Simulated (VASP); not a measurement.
# ScGa2N3 (P6/mmm) in VASP: relaxation of cell and atoms with PBE

Aim: the relaxation of cell and atoms of ScGa2N3 with PBE.

All numbers are computed with VASP 6.6.1; they aren't measurements. Logs are shortened: lines on timing, memory, paths and dates and some standing lists are left out, and cuts for length are marked.

### Step 1. The cell of the first run

Symmetry: P6/mmm, No. 191, hexagonal system. Conventional cell: a = 3.734 Å, b = 3.734 Å, c = 6.945 Å, α = 90.00°, β = 90.00°, γ = 120.00°. Within 2.5 Å of Sc (site symmetry 6/mmm) lie 2 Ga at 1.90 Å and 6 N at 2.16 Å. Within 2.1 Å of Ga (site symmetry 6mm) lie 1 N at 1.58 Å and 1 Sc at 1.90 Å. N (site symmetry -6m2) has 3 Sc at 2.16 Å and 3 N at 2.16 Å and 6 Ga at 2.87 Å within 2.9 Å. Within 2.1 Å of N (site symmetry 6/mmm) lie 2 Ga at 1.58 Å.

The cell was generated, and may not be a known phase.

### Step 2. Relaxation of cell and atoms, PBE

INCAR

```
SYSTEM = ScGa2N3
PREC = Accurate ; ENCUT = 600
EDIFF = 1E-7 ; ISMEAR = 0
SIGMA = 0.15 ; LREAL = .FALSE.
LASPH = .TRUE. ; NELM = 120
ALGO = Normal ; ISIF = 3
LWAVE = .FALSE. ; LCHARG = .FALSE.
GGA = PE ; IBRION = 2
NSW = 36 ; EDIFFG = -0.08
GGA_COMPAT = .FALSE. ; NELMIN = 4
```

KPOINTS

```
regular mesh
0
G
  4 4 2
  0 0 0
```

POSCAR

```
ScGa2N3
1.0
    3.7341255900      0.0000000000      0.0000000000
   -1.8670627900      3.2338476200      0.0000000000
    0.0000000000      0.0000000000      6.9448809100
Sc Ga N
1 2 3
Direct
    0.0000000000      0.0000000000      0.5000000000
    0.0000000000      0.0000000000      0.2268930100
    0.0000000000      0.0000000000      0.7731069900
    0.3333333300      0.6666666700      0.5000000000
    0.6666666700      0.3333333300      0.5000000000
    0.0000000000      0.0000000000      0.0000000000
```

Potentials or basis: VASP PAW PBE potentials, release 64 (Sc_sv, Ga_d, N).

The run is started by

```sh
> cat potpaw_PBE.64/Sc_sv/POTCAR potpaw_PBE.64/Ga_d/POTCAR potpaw_PBE.64/N/POTCAR > POTCAR
> mpirun -np 1 vasp_std > vasp.out
```

OUTCAR:

```text
SYSTEM = ScGa2N3
   PREC = Accurate
   ENCUT = 600
   EDIFF = 1E-7
   ISMEAR = 0
   LREAL = .FALSE.
   LASPH = .TRUE.
   NELM = 120
   ISIF = 3
   GGA = PE
   IBRION = 2
   NSW = 36
   EDIFFG = -0.08
   NELMIN = 4

 ion  position               nearest neighbor table
   1  0.000  0.000  0.500-   2 1.90   3 1.90   4 2.16   5 2.16   4 2.16   5 2.16   5 2.16   4 2.16

   2  0.000  0.000  0.227-   6 1.58   1 1.90
   3  0.000  0.000  0.773-   6 1.58   1 1.90
   4  0.333  0.667  0.500-   1 2.16   1 2.16   1 2.16
   5  0.667  0.333  0.500-   1 2.16   1 2.16   1 2.16
   6  0.000  0.000  0.000-   2 1.58   3 1.58

  LATTYP: Found a hexagonal cell.
 ALAT       =     3.7341255900
 C/A-ratio  =     1.8598412781

  Lattice vectors:

 A1 = (   3.7341255900,   0.0000000000,   0.0000000000)
 A2 = (  -1.8670627900,   3.2338476200,   0.0000000000)
 A3 = (   0.0000000000,   0.0000000000,   6.9448809100)

Analysis of symmetry for initial positions (statically):
=====================================================================
 Subroutine PRICEL returns:
 Original cell was already a primitive cell.

 Routine SETGRP: Setting up the symmetry group for a
 hexagonal supercell.

 Subroutine GETGRP returns: Found 24 space group operations
 (whereof 24 operations were pure point group operations)
 out of a pool of 24 trial point group operations.

The static configuration has the point symmetry D_6h.

Analysis of symmetry for dynamics (positions and initial velocities):
=====================================================================
 Subroutine PRICEL returns:
 Original cell was already a primitive cell.

 Routine SETGRP: Setting up the symmetry group for a
 hexagonal supercell.

 Subroutine GETGRP returns: Found 24 space group operations
 (whereof 24 operations were pure point group operations)
 out of a pool of 24 trial point group operations.

The dynamic configuration has the point symmetry D_6h.

 Subroutine INISYM returns: Found 24 space group operations
 (whereof 24 operations are pure point group operations),
 and found     1 'primitive' translations

----------------------------------------------------------------------------------------

                                     Primitive cell

  volume of cell :      83.8636

  direct lattice vectors                    reciprocal lattice vectors
     3.734125590  0.000000000  0.000000000     0.267800313  0.154614582  0.000000000
    -1.867062790  3.233847620  0.000000000     0.000000000  0.309229165  0.000000000
     0.000000000  0.000000000  6.944880910     0.000000000  0.000000000  0.143990950

  length of vectors
     3.734125590  3.734125586  6.944880910     0.309229165  0.309229165  0.143990950

  position of ions in fractional coordinates (direct lattice)
     0.000000000  0.000000000  0.500000000
     0.000000000  0.000000000  0.226893010
     0.000000000  0.000000000  0.773106990
     0.333333330  0.666666670  0.500000000
     0.666666670  0.333333330  0.500000000
     0.000000000  0.000000000  0.000000000

  ion indices of the primitive-cell ions
   primitive index   ion index
                 1           1
                 2           2
                 3           3
                 4           4
                 5           5
                 6           6

----------------------------------------------------------------------------------------

 KPOINTS: regular mesh

Automatic generation of k-mesh.
 Grid dimensions read from file:
 generate k-points for:    4    4    2

 Generating k-lattice:

  Cartesian coordinates                     Fractional coordinates (reciprocal lattice)
     0.066950078  0.038653646  0.000000000     0.250000000 -0.000000000  0.000000000
     0.000000000  0.077307291  0.000000000     0.000000000  0.250000000  0.000000000
     0.000000000  0.000000000  0.071995475     0.000000000  0.000000000  0.500000000

  Length of vectors
     0.077307291  0.077307291  0.071995475

  Shift w.r.t. Gamma in fractional coordinates (k-lattice)
     0.000000000  0.000000000  0.000000000

 Subroutine IBZKPT returns following result:
 ===========================================

 Found      8 irreducible k-points:

 Following reciprocal coordinates:
            Coordinates               Weight
  0.000000  0.000000  0.000000      1.000000
  0.250000 -0.000000  0.000000      6.000000
  0.500000 -0.000000  0.000000      3.000000
  0.250000  0.250000  0.000000      6.000000
  0.000000  0.000000  0.500000      1.000000
  0.250000 -0.000000  0.500000      6.000000
  0.500000 -0.000000  0.500000      3.000000
  0.250000  0.250000  0.500000      6.000000
   k-points           NKPTS =      8   k-points in BZ     NKDIM =      8   number of bands    NBANDS=     31
   number of dos      NEDOS =    301   number of ions     NIONS =      6
   total plane-waves  NPLWV =  50400
   dimension x,y,z NGX =    30 NGY =   30 NGZ =   56
   dimension x,y,z NGXF=    60 NGYF=   60 NGZF=  112
   ions per type =               1   2   3
   NGX,Y,Z   is equivalent  to a cutoff of  13.36, 13.36, 13.41 a.u.
   NGXF,Y,Z  is equivalent  to a cutoff of  26.71, 26.71, 26.81 a.u.
 SYSTEM =  ScGa2N3
   PREC   = accura    normal or accurate (medium, high low for compatibility)
   ISTART =      0    job   : 0-new  1-cont  2-samecut
   ICHARG =      2    charge: 1-file 2-atom 10-const
   ISPIN  =      1    spin polarized calculation?
   LNONCOLLINEAR =      F non collinear calculations
   LSORBIT =      F    spin-orbit coupling
   LASPH  =      T    aspherical Exc in radial PAW
   ENCUT  =  600.0 eV  44.10 Ry    6.64 a.u.   7.46  7.46 13.87*2*pi/ulx,y,z
   NELM   =    120;   NELMIN=  4; NELMDL= -5     # of ELM steps
   EDIFF  = 0.1E-06   stopping-criterion for ELM
   LREAL  =      F    real-space projection
   EDIFFG = -.8E-01   stopping-criterion for IOM
   NSW    =     36    number of steps for IOM
   IBRION =      2    ionic relax: 0-MD 1-quasi-New 2-CG
   NFREE  =      1    steps in history (QN), initial steepest desc. (CG)
   ISIF   =      3    stress and relaxation
   ISYM   =      2    0-nonsym 1-usesym 2-fastsym
   POTIM  = 0.5000    time-step for ionic-motion
   TEBEG  =    0.0;   TEEND  =   0.0 temperature during run
   PSTRESS=    0.0 pullay stress
   NELECT =      52.0000    total number of electrons
   NUPDOWN=      -1.0000    fix difference up-down
   EMIN   =  10.00;   EMAX   =-10.00  energy-range for DOS
   EFERMI =   0.00;   METHOD = LEGACY
   ISMEAR =     0;   SIGMA  =   0.15  broadening in eV -4-tet -1-fermi 0-gaus
   EFERMI_NEDOS =   21; number of points for ismear=-14 and -15
   IALGO  =     38    algorithm
   IMIX   =      4    mixing-type and parameters
     AMIX     =   0.40;   BMIX     =  1.00
     AMIX_MAG =   1.60;   BMIX_MAG =  1.00
  volume/ion in A,a.u.               =      13.98        94.32
  Fermi-wavevector in a.u.,A,eV,Ry     =   1.395998  2.638054 26.515182  1.948811
  Thomas-Fermi vector in A             =   2.519395
   LORBIT       =      0    0 simple, 1 ext, 2 COOP (PROOUT), +10 PAW based schemes
   GGA     = PE    functional components
   LHFCALC =     F    Hartree Fock is set to
   AEXX    =    0.0000 exact exchange contribution
   IVDW    =     0    specifies the selected vdW correction
   LEPSILON=     F    determine dielectric tensor
   LRPA    =     F    only Hartree local field effects (RPA)
 conjugate gradient relaxation of ions
 non-spin polarized calculation
 Gauss-broadening in eV      SIGMA  =   0.15
  energy-cutoff  :      600.00
  volume of cell :       83.86
 maximum number of plane-waves:      2848
 NGX is ok and might be reduce to    30

--------------------------------------- Ionic step        1  -------------------------------------------

 number of electron      52.0000020 magnetization

 Free energy of the ion-electron system (eV)
  ---------------------------------------------------
  ext. energy  EPLUGINS =         0.00000000
  ---------------------------------------------------
  free energy    TOTEN  =       -22.35271828 eV

  energy without entropy =      -22.33161317  energy(sigma->0) =      -22.34216573

 E-fermi :   3.8594     XC(G=0): -10.3651

 val. band max:        3.7714346894   @ k =   0.5000  -0.0000   0.5000
 cond. band min:       4.2099357997   @ k =   0.0000   0.0000   0.5000
 fundamental gap:      0.4385011103
 Fermi energy:         3.8593676605

 k-point     1 :       0.0000    0.0000    0.0000
  band No.  band energies     occupation
      1     -43.8410      2.00000
      2     -24.1485      2.00000
      3     -22.3259      2.00000
      4     -22.3259      2.00000
      5     -13.7210      2.00000
      6     -11.9947      2.00000
[... 23 lines left out ...]
     30       6.6622      0.00000
     31       7.8884      0.00000
[... 458 lines left out ...]
 POSITION                                       TOTAL-FORCE (eV/Angst)
 -----------------------------------------------------------------------------------
      1.91230      3.31219      4.57671         0.000000     -0.000000     -0.000000
     -1.91230      3.31219      1.74938         0.000000      0.000000      0.085930
      3.82459      0.00000      7.40404         0.000000      0.000000     -0.085930
     -0.00000      2.20813      4.57671        -0.000000      0.000000     -0.000000
      1.91230      1.10406      4.57671         0.000000     -0.000000     -0.000000
      1.91230      3.31219      0.00000         0.000000     -0.000000     -0.000000
 -----------------------------------------------------------------------------------
    total drift:                               -0.000000      0.000000      0.000000

  FREE ENERGIE OF THE ION-ELECTRON SYSTEM (eV)
  ---------------------------------------------------
  free  energy   TOTEN  =       -31.6242837805 eV

  energy  without entropy=      -31.5433402307  energy(sigma->0) =      -31.58381201

--------------------------------------- Ionic step        7  -------------------------------------------

 number of electron      52.0000007 magnetization

 Free energy of the ion-electron system (eV)
  ---------------------------------------------------
  ext. energy  EPLUGINS =         0.00000000
  ---------------------------------------------------
  free energy    TOTEN  =       -31.62524593 eV

  energy without entropy =      -31.54442702  energy(sigma->0) =      -31.58483648

 E-fermi :   1.2069     XC(G=0):  -8.9813

 val. band max:        1.1923985008   @ k =   0.0000   0.0000   0.0000
 cond. band min:       1.2409509756   @ k =   0.2500   0.2500   0.0000
 fundamental gap:      0.0485524748
 Fermi energy:         1.2069000400

 k-point     1 :       0.0000    0.0000    0.0000
  band No.  band energies     occupation
      1     -47.0025      2.00000
      2     -25.7530      2.00000
      3     -25.6209      2.00000
      4     -25.6209      2.00000
      5     -13.8738      2.00000
      6     -13.7882      2.00000
[... 23 lines left out ...]
     30       4.5465      0.00000
     31       4.5465      0.00000
[... 249 lines left out ...]
 VOLUME and BASIS-vectors are now :
 -----------------------------------------------------------------------------
  energy-cutoff  :      600.00
  volume of cell :      116.85
      direct lattice vectors                 reciprocal lattice vectors
     3.835817862  0.000000000 -0.000000000     0.260700595  0.150515559 -0.000000000
    -1.917908926  3.321915711  0.000000000    -0.000000000  0.301031118 -0.000000000
     0.000000000  0.000000000  9.170436955     0.000000000 -0.000000000  0.109046058

 POSITION                                       TOTAL-FORCE (eV/Angst)
 -----------------------------------------------------------------------------------
      0.00000      0.00000      4.58522        -0.000000     -0.000000     -0.000000
      0.00000      0.00000      1.75457        -0.000000      0.000000     -0.014479
     -1.91791      3.32192      7.41587        -0.000000     -0.000000      0.014479
     -0.00000      2.21461      4.58522         0.000000     -0.000000      0.000000
      1.91791      1.10731      4.58522         0.000000      0.000000     -0.000000
      0.00000      0.00000      9.17044        -0.000000     -0.000000     -0.000000
 -----------------------------------------------------------------------------------
    total drift:                               -0.000000      0.000000      0.000000

  FREE ENERGIE OF THE ION-ELECTRON SYSTEM (eV)
  ---------------------------------------------------
  free  energy   TOTEN  =       -31.6252459349 eV

  energy  without entropy=      -31.5444270154  energy(sigma->0) =      -31.58483648

 reached required accuracy - stopping structural energy minimisation
```

Run time: 5.6 min. Hardware: 1 thread of Intel Xeon (Emerald Rapids), shared host; peak memory 0.24 GiB.

Results:

| Quantity | Value |
| --- | --- |
| Free energy | -31.6252 eV |
| Relaxed volume | 19.48 Å³/atom |
| Relaxed cell | a = 3.836 Å, b = 3.836 Å, c = 9.170 Å, α = 90.00°, β = 90.00°, γ = 120.00° |
| Space group after relaxing (to 0.1 Å) | P6/mmm (No. 191) |
| Energy gained by relaxing | 1545.4 meV/atom |
| Ionic steps | 7 |
| Pressure after relaxing | -0.2 GPa |
| Largest force after relaxing | 0.014 eV/Å |
| Band gap on the k mesh | zero (bands 26 and 27 overlap by 1.38 eV) |

Forces in eV/Å, atoms in the order of the input:
```
Sc   0.000  0.000  0.000
Ga   0.000  0.000 -0.014
Ga   0.000  0.000  0.014
N    0.000  0.000  0.000
N    0.000  0.000  0.000
N    0.000  0.000  0.000
```

Step by step:
```
step  energy change (eV)  largest force (eV/Å)  pressure (GPa)  volume (Å³)
   1              0.0000                6.7669           53.51        83.86
   2             -7.2493                1.9518          -10.51       143.80
   3             -9.2476                0.4859            0.94       113.98
   4             -9.2476                0.5177            0.54       114.60
   5             -9.2714                0.1381            0.44       116.06
   6             -9.2716                0.0859            0.44       115.95
   7             -9.2725                0.0145           -0.16       116.85
```

Final structure:
```
Sc Ga N
1.0
     3.83582    0.00000    0.00000
    -1.91791    3.32192    0.00000
     0.00000    0.00000    9.17044
Sc Ga N
1 2 3
Direct
  0.00000 0.00000 0.50000
  0.00000 0.00000 0.19133
  0.00000 0.00000 0.80867
  0.33333 0.66667 0.50000
  0.66667 0.33333 0.50000
  0.00000 0.00000 0.00000
```

Caveat: the k points lie up to 0.47 Å⁻¹ apart in the final cell, too coarse for converged energies and pressures of a metal; the volume moved by over 15 % at a fixed basis, so the end points are rough.

The gap in the log of VASP goes by the Fermi energy; the results here count the filled bands.